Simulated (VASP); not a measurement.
Write the native input for VASP 6.6.1 that does the following.

| Property | Result |
| --- | --- |
| Task | single point |
| Functional | PBE |
| Potentials or basis | VASP PAW PBE potentials, release 64 (Li_sv) |
| Cutoff | 750 eV |
| k mesh | 8 × 8 × 8 |
| Occupations | methfessel-paxton, width 0.02 eV |
| Spin | no spin polarisation |
| Dipole correction | no |
| Further INCAR settings | ALGO = Normal; EDIFF = 1e-06; NBANDS = 8 |

The structure of Li lies in POSCAR:

```
Li
1.0
   -1.7184035048      1.7184035048      1.7184035048
    1.7184035048     -1.7184035048      1.7184035048
    1.7184035048      1.7184035048     -1.7184035048
Li
1
Direct
    0.0000000000      0.0000000000      0.0000000000
```

One way to write it, as run:

INCAR

```
ALGO     = Normal         # electronic algorithm
EDIFF    = 1E-6           # SCF threshold, eV
ENCUT    = 750            # plane-wave cutoff, eV
GGA      = PE             # functional
GGA_COMPAT= F            
ISIF     = 2              # what is computed and relaxed
ISMEAR   = 1              # smearing method
LASPH    = T              # aspherical terms in the spheres
LCHARG   = T              # write CHGCAR
LELF     = T              # ELF
LREAL    = F              # projectors in reciprocal space
LVHAR    = T            
LWAVE    = F              # write WAVECAR
NBANDS   = 8              # bands
NELM     = 120            # most SCF steps
PREC     = Accurate       # precision mode
SIGMA    = 0.02           # smearing width, eV
```

KPOINTS

```
k-points
0
Gamma
  8 8 8
```

Potentials or basis: VASP PAW PBE potentials, release 64 (Li_sv).

Command:

```sh
$ cat potpaw_PBE.64/Li_sv/POTCAR > POTCAR
$ mpirun -np 1 vasp_std > vasp.out
```

It gave:

The pressure is -0.1 GPa and the band gap on the k mesh is zero (an odd number of electrons rules out a gap without spin polarisation).

It took 5.3 s on 1 thread of Intel(R) Xeon(R) Processor (Emerald Rapids) (shared host), peak memory 0.14 GiB.
